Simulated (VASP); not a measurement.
# Si3Pb2S2 (R-3m) in VASP: single point with PBEsol

Aim: the single point of Si3Pb2S2 with PBEsol.

All numbers are computed with VASP 6.6.1; they aren't measurements. Logs are shortened: lines on timing, memory, paths and dates and some standing lists are left out, and cuts for length are marked.

**1. The cell of the first run**

The structure is trigonal, space group R-3m (No. 166). Conventional cell: a = 5.714 Å, b = 5.714 Å, c = 14.532 Å, α = 90.00°, β = 90.00°, γ = 120.00°. Si (site symmetry 2/m) has 2 S at 2.34 Å and 4 Si at 2.86 Å and 4 Pb at 2.86 to 2.93 Å within 3.1 Å. Within 3.2 Å of S (site symmetry 3m) lie 3 Si at 2.34 Å and 1 Pb at 3.18 Å. Pb (site symmetry -3m) has 6 Si at 2.86 Å and 8 S at 3.18 to 3.69 Å within 3.8 Å. Within 3.9 Å of Pb (site symmetry -3m) lie 6 Si at 2.93 Å and 6 S at 3.39 Å.

**2. Single point, PBEsol**

File INCAR:

```
SYSTEM = Si3Pb2S2
  PREC = Accurate
  ENCUT = 520
  EDIFF = 1E-6
  ISMEAR = -1
  SIGMA = 0.0411
  LREAL = .FALSE.
  LASPH = .TRUE.
  NELM = 60
  ALGO = Normal
  ISIF = 2
  LWAVE = .FALSE.
  LCHARG = .FALSE.
  GGA = PS
  NBANDS = 35
```

File KPOINTS:

```
Automatic mesh
0
G
  7 7 7
  0 0 0
```

File POSCAR:

```
Si3Pb2S2
1.0
    2.8567570000      4.9480430000      0.0000000000
   -2.8567570000      4.9480430000      0.0000000000
    0.0000000000     -3.2986950000      4.8440810000
Si S Pb
3 2 2
Direct
    0.0000000000      0.0000000000      0.5000000000
    0.5000000000      0.0000000000      0.5000000000
    0.0000000000      0.5000000000      0.5000000000
    0.2809000000      0.2809000000      0.8427000000
    0.7191000000      0.7191000000      0.1573000000
    0.5000000000      0.5000000000      0.5000000000
    0.0000000000      0.0000000000      0.0000000000
```

Potentials or basis: VASP PAW PBE potentials, release 64 (Si, S, Pb_d).

Launch:

```sh
$ cat potpaw_PBE.64/Si/POTCAR potpaw_PBE.64/S/POTCAR potpaw_PBE.64/Pb_d/POTCAR > POTCAR
$ mpirun -np 1 vasp_std > vasp.out
```

OUTCAR:

```text
SYSTEM = Si3Pb2S2
   PREC = Accurate
   ENCUT = 520
   EDIFF = 1E-6
   ISMEAR = -1
   LREAL = .FALSE.
   LASPH = .TRUE.
   NELM = 60
   ISIF = 2
   GGA = PS

 ion  position               nearest neighbor table
   1  0.000  0.000  0.500-   4 2.34   5 2.34   2 2.86   3 2.86   3 2.86   2 2.86   6 2.86   6 2.86
                             7 2.93   7 2.93
   2  0.500  0.000  0.500-   4 2.34   5 2.34   1 2.86   6 2.86   6 2.86   1 2.86   3 2.86   3 2.86
                             7 2.93   7 2.93
   3  0.000  0.500  0.500-   4 2.34   5 2.34   1 2.86   6 2.86   1 2.86   6 2.86   2 2.86   2 2.86
                             7 2.93   7 2.93
   4  0.281  0.281  0.843-   1 2.34   2 2.34   3 2.34   6 3.18   7 3.39   7 3.39   7 3.39
   5  0.719  0.719  0.157-   1 2.34   2 2.34   3 2.34   6 3.18   7 3.39   7 3.39   7 3.39
   6  0.500  0.500  0.500-   2 2.86   3 2.86   2 2.86   3 2.86   1 2.86   1 2.86   5 3.18   4 3.18
                             7 4.09   7 4.09   7 4.09   7 4.09   7 4.09   7 4.09
   7  0.000  0.000  0.000-   1 2.93   1 2.93   3 2.93   2 2.93   3 2.93   2 2.93   5 3.39   4 3.39
                             4 3.39   5 3.39   4 3.39   5 3.39   6 4.09   6 4.09   6 4.09   6 4.09

  LATTYP: Found a trigonal (rhomboedric) cell.
 ALAT       =     5.8605912771
 COS(alpha) =     0.5247810752

  Lattice vectors:

 A1 = (   2.8567570000,   1.6493480000,   4.8440810000)
 A2 = (  -2.8567570000,   1.6493480000,   4.8440810000)
 A3 = (   0.0000000000,  -3.2986950000,   4.8440810000)

Analysis of symmetry for initial positions (statically):
=====================================================================
 Subroutine PRICEL returns:
 Original cell was already a primitive cell.

 Routine SETGRP: Setting up the symmetry group for a
 trigonal (rhombohedral) supercell.

 Subroutine GETGRP returns: Found 12 space group operations
 (whereof 12 operations were pure point group operations)
 out of a pool of 12 trial point group operations.

The static configuration has the point symmetry D_3d.

Analysis of symmetry for dynamics (positions and initial velocities):
=====================================================================
 Subroutine PRICEL returns:
 Original cell was already a primitive cell.

 Routine SETGRP: Setting up the symmetry group for a
 trigonal (rhombohedral) supercell.

 Subroutine GETGRP returns: Found 12 space group operations
 (whereof 12 operations were pure point group operations)
 out of a pool of 12 trial point group operations.

The dynamic configuration has the point symmetry D_3d.

 Subroutine INISYM returns: Found 12 space group operations
 (whereof 12 operations are pure point group operations),
 and found     1 'primitive' translations

----------------------------------------------------------------------------------------

                                     Primitive cell

  volume of cell :     136.9456

  direct lattice vectors                    reciprocal lattice vectors
     2.856757000  4.948043000  0.000000000     0.175023637  0.101050052  0.068812495
    -2.856757000  4.948043000  0.000000000    -0.175023637  0.101050052  0.068812495
     0.000000000 -3.298695000  4.844081000     0.000000000  0.000000000  0.206437506

  length of vectors
     5.713509437  5.713509437  5.860589513     0.213493667  0.213493667  0.206437506

  position of ions in fractional coordinates (direct lattice)
     0.000000000  0.000000000  0.500000000
     0.500000000  0.000000000  0.500000000
     0.000000000  0.500000000  0.500000000
     0.280900000  0.280900000  0.842700000
     0.719100000  0.719100000  0.157300000
     0.500000000  0.500000000  0.500000000
     0.000000000  0.000000000  0.000000000

  ion indices of the primitive-cell ions
   primitive index   ion index
                 1           1
                 2           2
                 3           3
                 4           4
                 5           5
                 6           6
                 7           7

----------------------------------------------------------------------------------------

 KPOINTS: Automatic mesh

Automatic generation of k-mesh.
 Grid dimensions read from file:
 generate k-points for:    7    7    7

 Generating k-lattice:

  Cartesian coordinates                     Fractional coordinates (reciprocal lattice)
     0.025003377  0.014435722  0.009830356     0.142857143  0.000000000  0.000000000
    -0.025003377  0.014435722  0.009830356     0.000000000  0.142857143  0.000000000
     0.000000000  0.000000000  0.029491072     0.000000000  0.000000000  0.142857143

  Length of vectors
     0.030499095  0.030499095  0.029491072

  Shift w.r.t. Gamma in fractional coordinates (k-lattice)
     0.000000000  0.000000000  0.000000000

 Subroutine IBZKPT returns following result:
 ===========================================

 Found     44 irreducible k-points:

 Following reciprocal coordinates:
            Coordinates               Weight
  0.000000  0.000000  0.000000      1.000000
  0.142857  0.000000  0.000000      6.000000
  0.285714  0.000000  0.000000      6.000000
  0.428571 -0.000000  0.000000      6.000000
  0.142857  0.142857  0.000000      6.000000
  0.285714  0.142857  0.000000     12.000000
[... 16 lines left out ...]
  0.142857  0.142857  0.142857      6.000000
  0.285714  0.142857  0.142857     12.000000
 [... further k-points ...]
   k-points           NKPTS =     44   k-points in BZ     NKDIM =     44   number of bands    NBANDS=     35
   number of dos      NEDOS =    301   number of ions     NIONS =      7
   total plane-waves  NPLWV =  84672
   dimension x,y,z NGX =    42 NGY =   42 NGZ =   48
   dimension x,y,z NGXF=    84 NGYF=   84 NGZF=   96
   ions per type =               3   2   2
   NGX,Y,Z   is equivalent  to a cutoff of  12.22, 12.22, 13.62 a.u.
   NGXF,Y,Z  is equivalent  to a cutoff of  24.44, 24.44, 27.23 a.u.
 SYSTEM =  Si3Pb2S2
   PREC   = accura    normal or accurate (medium, high low for compatibility)
   ISTART =      0    job   : 0-new  1-cont  2-samecut
   ICHARG =      2    charge: 1-file 2-atom 10-const
   ISPIN  =      1    spin polarized calculation?
   LNONCOLLINEAR =      F non collinear calculations
   LSORBIT =      F    spin-orbit coupling
   LASPH  =      T    aspherical Exc in radial PAW
   ENCUT  =  520.0 eV  38.22 Ry    6.18 a.u.  10.62 10.62 10.90*2*pi/ulx,y,z
   NELM   =     60;   NELMIN=  2; NELMDL= -5     # of ELM steps
   EDIFF  = 0.1E-05   stopping-criterion for ELM
   LREAL  =      F    real-space projection
   EDIFFG = 0.1E-04   stopping-criterion for IOM
   NSW    =      0    number of steps for IOM
   IBRION =     -1    ionic relax: 0-MD 1-quasi-New 2-CG
   NFREE  =      0    steps in history (QN), initial steepest desc. (CG)
   ISIF   =      2    stress and relaxation
   ISYM   =      2    0-nonsym 1-usesym 2-fastsym
   POTIM  = 0.5000    time-step for ionic-motion
   TEBEG  =    0.0;   TEEND  =   0.0 temperature during run
   PSTRESS=    0.0 pullay stress
   NELECT =      52.0000    total number of electrons
   NUPDOWN=      -1.0000    fix difference up-down
   EMIN   =  10.00;   EMAX   =-10.00  energy-range for DOS
   EFERMI =   0.00;   METHOD = LEGACY
   ISMEAR =    -1;   SIGMA  =   0.04  broadening in eV -4-tet -1-fermi 0-gaus
   EFERMI_NEDOS =   21; number of points for ismear=-14 and -15
   IALGO  =     38    algorithm
   IMIX   =      4    mixing-type and parameters
     AMIX     =   0.40;   BMIX     =  1.00
     AMIX_MAG =   1.60;   BMIX_MAG =  1.00
  volume/ion in A,a.u.               =      19.56       132.02
  Fermi-wavevector in a.u.,A,eV,Ry     =   1.185477  2.240227 19.121034  1.405356
  Thomas-Fermi vector in A             =   2.321670
   LORBIT       =      0    0 simple, 1 ext, 2 COOP (PROOUT), +10 PAW based schemes
   GGA     = PS    functional components
   LHFCALC =     F    Hartree Fock is set to
   AEXX    =    0.0000 exact exchange contribution
   IVDW    =     0    specifies the selected vdW correction
   LEPSILON=     F    determine dielectric tensor
   LRPA    =     F    only Hartree local field effects (RPA)
 non-spin polarized calculation
  energy-cutoff  :      520.00
  volume of cell :      136.95
 maximum number of plane-waves:      3723
   NGX = 21   NGY = 21   NGZ = 21

 number of electron      51.9999995 magnetization

 Free energy of the ion-electron system (eV)
  ---------------------------------------------------
  ext. energy  EPLUGINS =         0.00000000
  ---------------------------------------------------
  free energy    TOTEN  =       -31.74352543 eV

  energy without entropy =      -31.72451025  energy(sigma->0) =      -31.73401784

 E-fermi :   7.9488     XC(G=0): -10.6902

 val. band max:        7.9387052127   @ k =   0.1429   0.0000   0.0000
 cond. band min:       7.9573303063   @ k =   0.1429   0.0000   0.4286
 fundamental gap:      0.0186250936
 Fermi energy:         7.9488137362

 k-point     1 :       0.0000    0.0000    0.0000
  band No.  band energies     occupation
      1      -9.1636      2.00000
      2      -9.1262      2.00000
      3      -9.1262      2.00000
      4      -9.0777      2.00000
      5      -9.0777      2.00000
      6      -8.9786      2.00000
[... 27 lines left out ...]
     34      13.6894      0.00000
     35      13.6950      0.00000

 k-point     2 :       0.1429    0.0000    0.0000
  band No.  band energies     occupation
      1      -9.1588      2.00000
      2      -9.1246      2.00000
      3      -9.1202      2.00000
      4      -9.0759      2.00000
      5      -9.0753      2.00000
      6      -8.9818      2.00000
[... 27 lines left out ...]
     34      13.5700      0.00000
     35      13.8328      0.00000
[... 796 lines left out ...]
     34      13.1149      0.00000
     35      13.5154      0.00000

 k-point    24 :       0.2857    0.1429    0.1429
  band No.  band energies     occupation
      1      -9.1628      2.00000
      2      -9.1148      2.00000
      3      -9.1043      2.00000
      4      -9.0724      2.00000
      5      -9.0630      2.00000
      6      -8.9883      2.00000
[... 27 lines left out ...]
     34      12.4780      0.00000
     35      13.4506      0.00000

 [... further k-points ...]

------------------------ aborting loop because EDIFF is reached ----------------------------------------

  FORCE on cell =-STRESS in cart. coord.  units (eV):
  Direction    XX          YY          ZZ          XY          YZ          ZX
  --------------------------------------------------------------------------------------
  -------------------------------------------------------------------------------------
  Total        6.4996780      6.4996642      8.5546688      0.0000000      0.0000006      0.0000000
  in kB       76.0421290     76.0419671    100.0842237      0.0000000      0.0000069      0.0000000
  external PRESSURE =      84.0561066 kB  Pullay stress =       0.0000000 kB

 VOLUME and BASIS-vectors are now :
 -----------------------------------------------------------------------------
  energy-cutoff  :      520.00
  volume of cell :      136.95
      direct lattice vectors                 reciprocal lattice vectors
     2.856757000  4.948043000  0.000000000     0.175023637  0.101050052  0.068812495
    -2.856757000  4.948043000  0.000000000    -0.175023637  0.101050052  0.068812495
     0.000000000 -3.298695000  4.844081000     0.000000000  0.000000000  0.206437506

 POSITION                                       TOTAL-FORCE (eV/Angst)
 -----------------------------------------------------------------------------------
      0.00000     -1.64935      2.42204        -0.000000     -0.000000      0.000000
      1.42838      0.82467      2.42204        -0.000000     -0.000000      0.000000
     -1.42838      0.82467      2.42204        -0.000000     -0.000000      0.000000
      0.00000      0.00000      4.08211        -0.000000      0.000000      2.142414
      0.00000      6.59739      0.76197        -0.000000     -0.000000     -2.142414
      0.00000      3.29870      2.42204         0.000000     -0.000000      0.000000
      0.00000      0.00000      0.00000        -0.000000     -0.000000      0.000000
 -----------------------------------------------------------------------------------
    total drift:                                0.000000      0.000000     -0.000000

  FREE ENERGIE OF THE ION-ELECTRON SYSTEM (eV)
  ---------------------------------------------------
  free  energy   TOTEN  =       -31.7435254340 eV

  energy  without entropy=      -31.7245102490  energy(sigma->0) =      -31.73401784
```

It took 3.3 min on 1 thread of Intel Xeon Platinum 8259CL at 2.50GHz (Skylake/Cascade Lake), shared host; peak memory 0.38 GiB.

Results:

```
Free energy            : -31.7435 eV
Pressure               : 8.4 GPa
Largest force          : 2.142 eV/Å
Band gap on the k mesh : zero (bands 26 and 27 overlap by 1.07 eV)
```

Forces in eV/Å, atoms in the order of the input:
```
Si   0.000  0.000  0.000
Si   0.000  0.000  0.000
Si   0.000  0.000  0.000
S    0.000  0.000  2.142
S    0.000  0.000 -2.142
Pb   0.000  0.000  0.000
Pb   0.000  0.000  0.000
```

Caveat: the cell stands under pressure; the PAW data sets were made with another functional, which shifts forces and pressure a little; spin-orbit coupling is left out, which moves the levels of the heavy elements.
